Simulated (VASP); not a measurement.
Wanted: the native input for a VASP 6.6.1 run.

| Item | Value |
| --- | --- |
| Task | single point |
| Functional | PBE |
| Potentials or basis | VASP PAW PBE potentials, release 64 (Cs_sv, I) |
| Cutoff | 500 eV |
| k mesh | 6 × 6 × 6 |
| Occupations | fermi-dirac, width 0.03 eV |
| Spin | no spin polarisation |
| Dipole correction | no |
| Further INCAR settings | ALGO = Normal; EDIFF = 1e-06; NBANDS = 15 |

The structure of CsI lies in POSCAR:

```
CsI
1.0
    0.0000000000      3.8722638916      3.8722638916
    3.8722638916      0.0000000000      3.8722638916
    3.8722638916      3.8722638916      0.0000000000
Cs I
1 1
Direct
    0.0000000000      0.0000000000      0.0000000000
    0.5000000000      0.5000000000      0.5000000000
```

These files were run (other wordings do the same):

INCAR

```
PREC = Accurate ; ENCUT = 500
EDIFF = 1E-6 ; ISMEAR = -1
SIGMA = 0.03 ; LREAL = False
LASPH = True ; NELM = 120
ALGO = Normal ; ISIF = 2
LWAVE = False ; LCHARG = False
GGA = PE ; NBANDS = 15
GGA_COMPAT = False
```

KPOINTS

```
regular mesh
0
Gamma
  6 6 6
```

Potentials or basis: VASP PAW PBE potentials, release 64 (Cs_sv, I).

Launch:

```sh
$ cat potpaw_PBE.64/Cs_sv/POTCAR potpaw_PBE.64/I/POTCAR > POTCAR
$ mpirun -np 1 vasp_std > vasp.out
```

It gave:

```
Pressure               : 0.4 GPa
Band gap on the k mesh : 3.95 eV
```

Caveat: spin-orbit coupling is left out, which moves the levels of the heavy elements.

Run time: 23 s on 1 thread of AMD EPYC 7R43 64-Core Processor (Zen 3) (shared host), peak memory 0.21 GiB.
